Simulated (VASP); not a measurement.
# TiS2 (P-3m1) in VASP: single point with PBEsol

Aim: the single point of TiS2 with PBEsol.

Program: VASP 6.6.1. These are calculated values, not measurements. Logs are shortened: lines on timing, memory, paths and dates and some standing lists are left out, and cuts for length are marked.

## (1) The cell of the first run

It takes space group P-3m1 (No. 164, trigonal). The conventional cell has a = 3.412 Å, b = 3.412 Å, c = 5.695 Å, α = 90.00°, β = 90.00°, γ = 120.00°. Ti (site symmetry -3m) has 6 S at 2.43 Å within 3.2 Å. S (site symmetry 3m) has 3 Ti at 2.43 Å within 3.2 Å.

## (2) Single point, PBEsol

INCAR

```
PREC = Accurate
ENCUT = 500
EDIFF = 1E-6
ISMEAR = 1
SIGMA = 0.1
LREAL = F
LASPH = T
NELM = 120
ALGO = Normal
ISIF = 2
LWAVE = F
LCHARG = F
GGA = PS
NBANDS = 19
GGA_COMPAT = F
```

KPOINTS

```
regular mesh
0
Gamma
  9 9 5
```

POSCAR

```
TiS2
1.0
    3.4120000000      0.0000000000      0.0000000000
   -1.7060000000      2.9548786777      0.0000000000
    0.0000000000      0.0000000000      5.6950000000
Ti S
1 2
Direct
    0.0000000000      0.0000000000      0.0000000000
    0.6666666667      0.3333333333      0.7500000000
    0.3333333333      0.6666666667      0.2500000000
```

Potentials or basis: VASP PAW PBE potentials, release 64 (Ti_sv, S).

Run with:

```
cat potpaw_PBE.64/Ti_sv/POTCAR potpaw_PBE.64/S/POTCAR > POTCAR
mpirun -np 1 vasp_std > vasp.out
```

OUTCAR:

```text
PREC = Accurate
   ENCUT = 500
   EDIFF = 1E-6
   ISMEAR = 1
   LREAL = F
   LASPH = T
   NELM = 120
   ISIF = 2
   GGA = PS

 ion  position               nearest neighbor table
   1  0.000  0.000  0.000-   2 2.43   3 2.43   3 2.43   2 2.43   2 2.43   3 2.43
   2  0.667  0.333  0.750-   1 2.43   1 2.43   1 2.43
   3  0.333  0.667  0.250-   1 2.43   1 2.43   1 2.43

  LATTYP: Found a hexagonal cell.
 ALAT       =     3.4120000000
 C/A-ratio  =     1.6691090270

  Lattice vectors:

 A1 = (   3.4120000000,   0.0000000000,   0.0000000000)
 A2 = (  -1.7060000000,   2.9548786777,   0.0000000000)
 A3 = (   0.0000000000,   0.0000000000,   5.6950000000)

Analysis of symmetry for initial positions (statically):
=====================================================================
 Subroutine PRICEL returns:
 Original cell was already a primitive cell.

 Routine SETGRP: Setting up the symmetry group for a
 hexagonal supercell.

 Subroutine GETGRP returns: Found 12 space group operations
 (whereof 12 operations were pure point group operations)
 out of a pool of 24 trial point group operations.

The static configuration has the point symmetry D_3d.

Analysis of symmetry for dynamics (positions and initial velocities):
=====================================================================
 Subroutine PRICEL returns:
 Original cell was already a primitive cell.

 Routine SETGRP: Setting up the symmetry group for a
 hexagonal supercell.

 Subroutine GETGRP returns: Found 12 space group operations
 (whereof 12 operations were pure point group operations)
 out of a pool of 24 trial point group operations.

The dynamic configuration has the point symmetry D_3d.

 Subroutine INISYM returns: Found 12 space group operations
 (whereof 12 operations are pure point group operations),
 and found     1 'primitive' translations

----------------------------------------------------------------------------------------

                                     Primitive cell

  volume of cell :      57.4173

  direct lattice vectors                    reciprocal lattice vectors
     3.412000000  0.000000000  0.000000000     0.293083236  0.169211685  0.000000000
[... 84 lines left out ...]
   LSORBIT =      F    spin-orbit coupling
   LASPH  =      T    aspherical Exc in radial PAW
   ENCUT  =  500.0 eV  36.75 Ry    6.06 a.u.   6.22  6.22 10.38*2*pi/ulx,y,z
   NELM   =    120;   NELMIN=  2; NELMDL= -5     # of ELM steps
   EDIFF  = 0.1E-05   stopping-criterion for ELM
   LREAL  =      F    real-space projection
   EDIFFG = 0.1E-04   stopping-criterion for IOM
   NSW    =      0    number of steps for IOM
   IBRION =     -1    ionic relax: 0-MD 1-quasi-New 2-CG
   NFREE  =      0    steps in history (QN), initial steepest desc. (CG)
   ISIF   =      2    stress and relaxation
   ISYM   =      2    0-nonsym 1-usesym 2-fastsym
   POTIM  = 0.5000    time-step for ionic-motion
   TEBEG  =    0.0;   TEEND  =   0.0 temperature during run
   PSTRESS=    0.0 pullay stress
   NELECT =      24.0000    total number of electrons
   NUPDOWN=      -1.0000    fix difference up-down
   EMIN   =  10.00;   EMAX   =-10.00  energy-range for DOS
   EFERMI =   0.00;   METHOD = LEGACY
   ISMEAR =     1;   SIGMA  =   0.10  broadening in eV -4-tet -1-fermi 0-gaus
   EFERMI_NEDOS =   21; number of points for ismear=-14 and -15
   IALGO  =     38    algorithm
   IMIX   =      4    mixing-type and parameters
     AMIX     =   0.40;   BMIX     =  1.00
     AMIX_MAG =   1.60;   BMIX_MAG =  1.00
  volume/ion in A,a.u.               =      19.14       129.16
  Fermi-wavevector in a.u.,A,eV,Ry     =   1.224046  2.313112 20.385458  1.498289
  Thomas-Fermi vector in A             =   2.359135
   LORBIT       =      0    0 simple, 1 ext, 2 COOP (PROOUT), +10 PAW based schemes
   GGA     = PS    functional components
   LHFCALC =     F    Hartree Fock is set to
   AEXX    =    0.0000 exact exchange contribution
   IVDW    =     0    specifies the selected vdW correction
   LEPSILON=     F    determine dielectric tensor
   LRPA    =     F    only Hartree local field effects (RPA)
 non-spin polarized calculation
 Methfessel and Paxton  Order N= 1 SIGMA  =   0.10
  energy-cutoff  :      500.00
  volume of cell :       57.42
 maximum number of plane-waves:      1484
 NGX is ok and might be reduce to    28
   NGX = 13   NGY = 13   NGZ = 21

 number of electron      23.9999999 magnetization

 Free energy of the ion-electron system (eV)
  ---------------------------------------------------
  ext. energy  EPLUGINS =         0.00000000
  ---------------------------------------------------
  free energy    TOTEN  =       -21.10906583 eV

  energy without entropy =      -21.10897192  energy(sigma->0) =      -21.10903453

 E-fermi :   5.3561     XC(G=0): -10.2900

 val. band max:        5.3446321251   @ k =   0.0000   0.0000   0.0000
 cond. band min:       5.3825094738   @ k =   0.0000   0.0000   0.2000
 fundamental gap:      0.0378773487
 Fermi energy:         5.3561240247

 k-point     1 :       0.0000    0.0000    0.0000
  band No.  band energies     occupation
      1     -52.0540      2.00000
      2     -28.3833      2.00000
      3     -28.3380      2.00000
      4     -28.3380      2.00000
      5      -8.3879      2.00000
      6      -6.6863      2.00000
[... 505 lines left out ...]
      6      -6.5993      2.00000
[... 11 lines left out ...]
     18      13.0835      0.00000
     19      13.2655      0.00000

 [... further k-points ...]

------------------------ aborting loop because EDIFF is reached ----------------------------------------

  FORCE on cell =-STRESS in cart. coord.  units (eV):
  Direction    XX          YY          ZZ          XY          YZ          ZX
  --------------------------------------------------------------------------------------
  -------------------------------------------------------------------------------------
  Total       -1.4663913     -1.4663913     -0.8507100      0.0000000      0.0000000      0.0000000
  in kB      -40.9183429    -40.9183429    -23.7383046      0.0000000      0.0000000      0.0000000
  external PRESSURE =     -35.1916635 kB  Pullay stress =       0.0000000 kB

 VOLUME and BASIS-vectors are now :
 -----------------------------------------------------------------------------
  energy-cutoff  :      500.00
  volume of cell :       57.42
      direct lattice vectors                 reciprocal lattice vectors
     3.412000000  0.000000000  0.000000000     0.293083236  0.169211685  0.000000000
    -1.706000000  2.954878678  0.000000000     0.000000000  0.338423370  0.000000000
     0.000000000  0.000000000  5.695000000     0.000000000  0.000000000  0.175592625

 POSITION                                       TOTAL-FORCE (eV/Angst)
 -----------------------------------------------------------------------------------
      0.00000      0.00000      0.00000        -0.000000      0.000000      0.000000
      1.70600      0.98496      4.27125         0.000000     -0.000000      0.263054
     -0.00000      1.96992      1.42375        -0.000000      0.000000     -0.263054
 -----------------------------------------------------------------------------------
    total drift:                               -0.000000     -0.000000     -0.000000

  FREE ENERGIE OF THE ION-ELECTRON SYSTEM (eV)
  ---------------------------------------------------
  free  energy   TOTEN  =       -21.1090658317 eV

  energy  without entropy=      -21.1089719226  energy(sigma->0) =      -21.10903453
```

stdout:

```text
POSCAR found type information on POSCAR TiS
 POSCAR found :  2 types and       3 ions
 scaLAPACK will be used
 -----------------------------------------------------------------------------
|                                                                             |
|                                                                             |
|     You enforced a specific xc type in the INCAR file but a different       |
|     I HOPE YOU KNOW WHAT YOU ARE DOING!                                     |
|                                                                             |
 -----------------------------------------------------------------------------

 LDA part: xc-table for (Slater+PW92), standard interpolation
 POSCAR, INCAR and KPOINTS ok, starting setup
 FFT: planning ... GRIDC
 FFT: planning ... GRID_SOFT
 FFT: planning ... GRID
 WAVECAR not read
 entering main loop
```

Run time: 62 s. Hardware: 1 thread of Intel Xeon Platinum 8259CL at 2.50GHz (Skylake/Cascade Lake), shared host; peak memory 0.2 GiB.

Results:

```yaml
Free_energy: -21.1091 eV
Pressure: -3.5 GPa
Largest_force: 0.263 eV/Å
Band_gap_on_the_k_mesh: zero (bands 12 and 13 overlap by 0.16 eV)
```

Forces in eV/Å, atoms in the order of the input:
```
Ti   0.000  0.000  0.000
S    0.000  0.000  0.263
S    0.000  0.000 -0.263
```

Caveat: the cell stands under tension; the PAW data sets were made with another functional, which shifts forces and pressure a little.
